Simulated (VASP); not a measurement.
# Yb (Fm-3m) in VASP: further runs

Yb is run at these levels: PBEsol; tasks: single point.

Program: VASP 6.6.1. These are calculated values, not measurements. Logs are shortened: lines on timing, memory, paths and dates and some standing lists are left out, and cuts for length are marked.

### 1 The cell of the first run

It takes space group Fm-3m (No. 225, cubic). The conventional cell has a = 5.374 Å, b = 5.374 Å, c = 5.374 Å, α = 90.00°, β = 90.00°, γ = 90.00°. Yb (site symmetry m-3m) has 12 Yb at 3.80 Å within 5.0 Å.

### 2 Single point, PBEsol, collinear spin, ferromagnetic start (38.80 Å³/atom)

Input file INCAR:

```
PREC     = Accurate       # precision mode
ENCUT    = 520            # plane-wave cutoff, eV
EDIFF    = 1E-6           # SCF threshold, eV
ISMEAR   = -1             # smearing method
SIGMA    = 0.05           # smearing width, eV
LREAL    = False          # projectors in reciprocal space
LASPH    = True           # aspherical terms in the spheres
NELM     = 150            # most SCF steps
ALGO     = Normal         # electronic algorithm
ISIF     = 2              # what is computed and relaxed
LWAVE    = False          # write WAVECAR
LCHARG   = False          # write CHGCAR
ISPIN    = 2              # spin polarisation
MAGMOM   = 1              # initial moments
LORBIT   = 11             # projections on sites
LMAXMIX  = 6              # l up to which the mixer works
GGA      = PS             # functional
NBANDS   = 22             # bands
```

Input file KPOINTS:

```
regular mesh
0
Gamma
  8 8 8
```

Input file POSCAR:

```
Yb
1.0
    0.0000000000      2.6871026548      2.6871026548
    2.6871026548      0.0000000000      2.6871026548
    2.6871026548      2.6871026548      0.0000000000
Yb
1
Direct
    0.0000000000      0.0000000000      0.0000000000
```

Potentials or basis: VASP PAW PBE potentials, release 64 (Yb).

On the command line:

```sh
$ cat potpaw_PBE.64/Yb/POTCAR > POTCAR
$ mpirun -np 1 vasp_std > vasp.out
```

OUTCAR:

```text
PREC = Accurate
   ENCUT = 520
   EDIFF = 1E-6
   ISMEAR = -1
   LREAL = False
   LASPH = True
   NELM = 150
   ISIF = 2
   ISPIN = 2
   LORBIT = 11
   GGA = PS

 ion  position               nearest neighbor table
   1  0.000  0.000  0.000-

  LATTYP: Found a face centered cubic cell.
 ALAT       =     5.3742053096

  Lattice vectors:

 A1 = (   0.0000000000,   2.6871026548,   2.6871026548)
 A2 = (   2.6871026548,   0.0000000000,   2.6871026548)
 A3 = (   2.6871026548,   2.6871026548,   0.0000000000)

Analysis of symmetry for initial positions (statically):
=====================================================================
 Subroutine PRICEL returns:
 Original cell was already a primitive cell.

 Routine SETGRP: Setting up the symmetry group for a
 face centered cubic supercell.

 Subroutine GETGRP returns: Found 48 space group operations
 (whereof 48 operations were pure point group operations)
 out of a pool of 48 trial point group operations.

The static configuration has the point symmetry O_h .

Analysis of symmetry for dynamics (positions and initial velocities):
=====================================================================
 Subroutine PRICEL returns:
 Original cell was already a primitive cell.

 Routine SETGRP: Setting up the symmetry group for a
 face centered cubic supercell.

 Subroutine GETGRP returns: Found 48 space group operations
 (whereof 48 operations were pure point group operations)
 out of a pool of 48 trial point group operations.

The dynamic configuration has the point symmetry O_h .

Analysis of structural, dynamic, and magnetic symmetry:
=====================================================================
 Subroutine PRICEL returns:
 Original cell was already a primitive cell.

 Routine SETGRP: Setting up the symmetry group for a
 face centered cubic supercell.

 Subroutine GETGRP returns: Found 48 space group operations
 (whereof 48 operations were pure point group operations)
 out of a pool of 48 trial point group operations.

The overall configuration has the point symmetry O_h .

 Subroutine INISYM returns: Found 48 space group operations
 (whereof 48 operations are pure point group operations),
 and found     1 'primitive' translations

----------------------------------------------------------------------------------------

                                     Primitive cell

  volume of cell :      38.8046

  direct lattice vectors                    reciprocal lattice vectors
     0.000000000  2.687102655  2.687102655    -0.186074023  0.186074023  0.186074023
     2.687102655  0.000000000  2.687102655     0.186074023 -0.186074023  0.186074023
     2.687102655  2.687102655  0.000000000     0.186074023  0.186074023 -0.186074023

  length of vectors
     3.800137018  3.800137018  3.800137018     0.322289661  0.322289661  0.322289661

  position of ions in fractional coordinates (direct lattice)
     0.000000000  0.000000000  0.000000000

  ion indices of the primitive-cell ions
   primitive index   ion index
                 1           1

----------------------------------------------------------------------------------------

 KPOINTS: regular mesh

Automatic generation of k-mesh.
 Grid dimensions read from file:
 generate k-points for:    8    8    8

 Generating k-lattice:

  Cartesian coordinates                     Fractional coordinates (reciprocal lattice)
    -0.023259253  0.023259253  0.023259253     0.125000000  0.000000000  0.000000000
     0.023259253 -0.023259253  0.023259253     0.000000000  0.125000000  0.000000000
     0.023259253  0.023259253 -0.023259253     0.000000000  0.000000000  0.125000000

  Length of vectors
     0.040286208  0.040286208  0.040286208

  Shift w.r.t. Gamma in fractional coordinates (k-lattice)
     0.000000000  0.000000000  0.000000000

 Subroutine IBZKPT returns following result:
 ===========================================

 Found     29 irreducible k-points:

 Following reciprocal coordinates:
            Coordinates               Weight
  0.000000  0.000000  0.000000      1.000000
  0.125000  0.000000  0.000000      8.000000
  0.250000  0.000000  0.000000      8.000000
  0.375000  0.000000  0.000000      8.000000
  0.500000  0.000000  0.000000      4.000000
  0.125000  0.125000  0.000000      6.000000
[... 16 lines left out ...]
  0.500000  0.250000  0.125000     48.000000
 -0.375000  0.250000  0.125000     24.000000
 [... further k-points ...]
   k-points           NKPTS =     29   k-points in BZ     NKDIM =     29   number of bands    NBANDS=     22
   number of dos      NEDOS =    301   number of ions     NIONS =      1
   total plane-waves  NPLWV =  21952
   dimension x,y,z NGX =    28 NGY =   28 NGZ =   28
   dimension x,y,z NGXF=    56 NGYF=   56 NGZF=   56
   ions per type =               1
   NGX,Y,Z   is equivalent  to a cutoff of  12.25, 12.25, 12.25 a.u.
   NGXF,Y,Z  is equivalent  to a cutoff of  24.50, 24.50, 24.50 a.u.
 SYSTEM =  unknown system
   PREC   = accura    normal or accurate (medium, high low for compatibility)
   ISTART =      0    job   : 0-new  1-cont  2-samecut
   ICHARG =      2    charge: 1-file 2-atom 10-const
   ISPIN  =      2    spin polarized calculation?
   LNONCOLLINEAR =      F non collinear calculations
   LSORBIT =      F    spin-orbit coupling
   LASPH  =      T    aspherical Exc in radial PAW
   ENCUT  =  520.0 eV  38.22 Ry    6.18 a.u.   7.07  7.07  7.07*2*pi/ulx,y,z
   NELM   =    150;   NELMIN=  2; NELMDL= -5     # of ELM steps
   EDIFF  = 0.1E-05   stopping-criterion for ELM
   LREAL  =      F    real-space projection
   EDIFFG = 0.1E-04   stopping-criterion for IOM
   NSW    =      0    number of steps for IOM
   IBRION =     -1    ionic relax: 0-MD 1-quasi-New 2-CG
   NFREE  =      0    steps in history (QN), initial steepest desc. (CG)
   ISIF   =      2    stress and relaxation
   ISYM   =      2    0-nonsym 1-usesym 2-fastsym
   POTIM  = 0.5000    time-step for ionic-motion
   TEBEG  =    0.0;   TEEND  =   0.0 temperature during run
   PSTRESS=    0.0 pullay stress
   NELECT =      24.0000    total number of electrons
   NUPDOWN=      -1.0000    fix difference up-down
   EMIN   =  10.00;   EMAX   =-10.00  energy-range for DOS
   EFERMI =   0.00;   METHOD = LEGACY
   ISMEAR =    -1;   SIGMA  =   0.05  broadening in eV -4-tet -1-fermi 0-gaus
   EFERMI_NEDOS =   21; number of points for ismear=-14 and -15
   IALGO  =     38    algorithm
   IMIX   =      4    mixing-type and parameters
     AMIX     =   0.40;   BMIX     =  1.00
     AMIX_MAG =   1.60;   BMIX_MAG =  1.00
  volume/ion in A,a.u.               =      38.80       261.87
  Fermi-wavevector in a.u.,A,eV,Ry     =   1.394818  2.635825 26.470383  1.945518
  Thomas-Fermi vector in A             =   2.518330
   LORBIT       =     11    0 simple, 1 ext, 2 COOP (PROOUT), +10 PAW based schemes
   GGA     = PS    functional components
   LHFCALC =     F    Hartree Fock is set to
   AEXX    =    0.0000 exact exchange contribution
   IVDW    =     0    specifies the selected vdW correction
   LEPSILON=     F    determine dielectric tensor
   LRPA    =     F    only Hartree local field effects (RPA)
 spin polarized calculation
  energy-cutoff  :      520.00
  volume of cell :       38.80
 maximum number of plane-waves:      1056
   NGX = 15   NGY = 15   NGZ = 15

 number of electron      23.9999988 magnetization      -0.0052346

 number of electron      23.9999988 magnetization       0.0010950

 Free energy of the ion-electron system (eV)
  ---------------------------------------------------
  ext. energy  EPLUGINS =         0.00000000
  ---------------------------------------------------
  free energy    TOTEN  =        -3.86093226 eV

  energy without entropy =       -3.84806498  energy(sigma->0) =       -3.85449862

 E-fermi :   1.2525     XC(G=0):  -9.2274

 val. band max:        1.1062728500   @ k =  -0.3750   0.3750   0.0000
 cond. band min:       1.2759773340   @ k =  -0.2500   0.5000   0.2500
 fundamental gap:      0.1697044840
 Fermi energy:         1.2524674656

 spin component 1

 k-point     1 :       0.0000    0.0000    0.0000
  band No.  band energies     occupation
      1     -50.5607      1.00000
      2     -22.7839      1.00000
      3     -22.7839      1.00000
      4     -22.7839      1.00000
      5      -3.7835      1.00000
      6       0.7875      0.99991
[... 14 lines left out ...]
     21      12.9640      0.00000
     22      14.7854      0.00000

 k-point     2 :       0.1250    0.0000    0.0000
  band No.  band energies     occupation
      1     -50.5591      1.00000
      2     -22.8233      1.00000
      3     -22.7893      1.00000
      4     -22.7893      1.00000
      5      -3.4510      1.00000
      6       0.7913      0.99990
[... 14 lines left out ...]
     21      13.6276      0.00000
     22      16.1312      0.00000

 k-point     3 :       0.2500    0.0000    0.0000
  band No.  band energies     occupation
      1     -50.5550      1.00000
      2     -22.9170      1.00000
      3     -22.8022      1.00000
      4     -22.8022      1.00000
      5      -2.5332      1.00000
      6       0.8034      0.99987
[... 14 lines left out ...]
     21      14.8703      0.00000
     22      14.8703      0.00000
[... 476 lines left out ...]
 k-point    23 :       0.5000    0.2500    0.1250
  band No.  band energies     occupation
      1     -50.5488      1.00000
      2     -22.9889      1.00000
      3     -22.8795      1.00000
      4     -22.8339      1.00000
      5      -0.5575      1.00000
      6       0.8340      0.99977
[... 14 lines left out ...]
     21      13.8290      0.00000
     22      15.9356      0.00000

 k-point    24 :      -0.3750    0.2500    0.1250
  band No.  band energies     occupation
      1     -50.5474      1.00000
      2     -23.0100      1.00000
      3     -22.8887      1.00000
      4     -22.8422      1.00000
      5       0.2938      1.00000
      6       0.8163      0.99984
[... 14 lines left out ...]
     21      12.7745      0.00000
     22      17.6944      0.00000

 [... further k-points ...]

 spin component 2

 k-point     1 :       0.0000    0.0000    0.0000
  band No.  band energies     occupation
      1     -50.5602      1.00000
      2     -22.7835      1.00000
      3     -22.7835      1.00000
      4     -22.7835      1.00000
      5      -3.7838      1.00000
      6       0.7887      0.99991
[... 14 lines left out ...]
     21      12.9639      0.00000
     22      14.7852      0.00000

 k-point     2 :       0.1250    0.0000    0.0000
  band No.  band energies     occupation
      1     -50.5585      1.00000
      2     -22.8230      1.00000
      3     -22.7889      1.00000
      4     -22.7889      1.00000
      5      -3.4513      1.00000
      6       0.7924      0.99990
[... 14 lines left out ...]
     21      13.6275      0.00000
     22      16.1310      0.00000

 k-point     3 :       0.2500    0.0000    0.0000
  band No.  band energies     occupation
      1     -50.5544      1.00000
      2     -22.9166      1.00000
      3     -22.8018      1.00000
      4     -22.8018      1.00000
      5      -2.5335      1.00000
      6       0.8046      0.99987
[... 14 lines left out ...]
     21      14.8703      0.00000
     22      14.8703      0.00000
[... 476 lines left out ...]
 k-point    23 :       0.5000    0.2500    0.1250
  band No.  band energies     occupation
      1     -50.5482      1.00000
      2     -22.9886      1.00000
      3     -22.8791      1.00000
      4     -22.8336      1.00000
      5      -0.5578      1.00000
      6       0.8351      0.99976
[... 14 lines left out ...]
     21      13.8289      0.00000
     22      15.9353      0.00000

 k-point    24 :      -0.3750    0.2500    0.1250
  band No.  band energies     occupation
      1     -50.5469      1.00000
      2     -23.0096      1.00000
      3     -22.8883      1.00000
      4     -22.8418      1.00000
      5       0.2936      1.00000
      6       0.8173      0.99983
[... 14 lines left out ...]
     21      12.7742      0.00000
     22      17.6941      0.00000

 [... further k-points ...]

------------------------ aborting loop because EDIFF is reached ----------------------------------------

  FORCE on cell =-STRESS in cart. coord.  units (eV):
  Direction    XX          YY          ZZ          XY          YZ          ZX
  --------------------------------------------------------------------------------------
  -------------------------------------------------------------------------------------
  Total       -0.4891490     -0.4891490     -0.4891490      0.0000000      0.0000000     -0.0000000
  in kB      -20.1961682    -20.1961682    -20.1961682      0.0000000      0.0000000     -0.0000000
  external PRESSURE =     -20.1961682 kB  Pullay stress =       0.0000000 kB

 VOLUME and BASIS-vectors are now :
 -----------------------------------------------------------------------------
  energy-cutoff  :      520.00
  volume of cell :       38.80
      direct lattice vectors                 reciprocal lattice vectors
     0.000000000  2.687102655  2.687102655    -0.186074023  0.186074023  0.186074023
     2.687102655  0.000000000  2.687102655     0.186074023 -0.186074023  0.186074023
     2.687102655  2.687102655  0.000000000     0.186074023  0.186074023 -0.186074023

 POSITION                                       TOTAL-FORCE (eV/Angst)
 -----------------------------------------------------------------------------------
      0.00000      0.00000      0.00000         0.000000      0.000000     -0.000000
 -----------------------------------------------------------------------------------
    total drift:                               -0.000000     -0.000000     -0.000000

  FREE ENERGIE OF THE ION-ELECTRON SYSTEM (eV)
  ---------------------------------------------------
  free  energy   TOTEN  =        -3.8609322580 eV

  energy  without entropy=       -3.8480649818  energy(sigma->0) =       -3.85449862

 total charge

# of ion       s       p       d       f       tot
--------------------------------------------------
    1        2.219   5.978   0.233  13.633  22.063

 magnetization (x)

# of ion       s       p       d       f       tot
--------------------------------------------------
    1        0.000  -0.000  -0.000   0.001   0.000
```

Run time: 4.8 min. Hardware: 1 thread of Intel Xeon 8259CL, shared host; peak memory 0.21 GiB.

What came out:

```yaml
Free_energy: -3.8609 eV
Pressure: -2.0 GPa
Net_moment: 0.00 μB per cell
Valence_electrons_inside_the_program's_atomic_spheres: Yb 22.06
```

Levels at points of the mesh, in eV from the Fermi level:
Spin up:
```csv
k point,band 8,band 9,band 10,band 11,band 12,band 13,band 14,band 15,band 16,band 17
"(0.00, 0.00, 0.00)",-0.38,-0.38,-0.29,-0.29,-0.29,2.73,2.73,2.73,4.70,4.70
"(0.50, 0.00, 0.00)",-0.38,-0.38,-0.31,-0.31,-0.29,0.21,2.54,2.54,6.13,6.13
"(0.50, 0.50, 0.00)",-0.38,-0.37,-0.33,-0.32,-0.32,0.16,1.45,6.15,6.55,6.55
```
Spin down:
```tsv
k point	band 10	band 11	band 12	band 13	band 14	band 15
(0.00, 0.00, 0.00)	-0.29	-0.29	-0.29	2.73	2.73	2.73
(0.50, 0.00, 0.00)	-0.30	-0.30	-0.29	0.21	2.54	2.54
(0.50, 0.50, 0.00)	-0.33	-0.32	-0.32	0.16	1.45	6.15
```

Caveat: the PAW data sets were made with another functional, which shifts forces and pressure a little; spin-orbit coupling is left out, which moves the levels of the heavy elements.

(Part 1 of 3 ends here.)
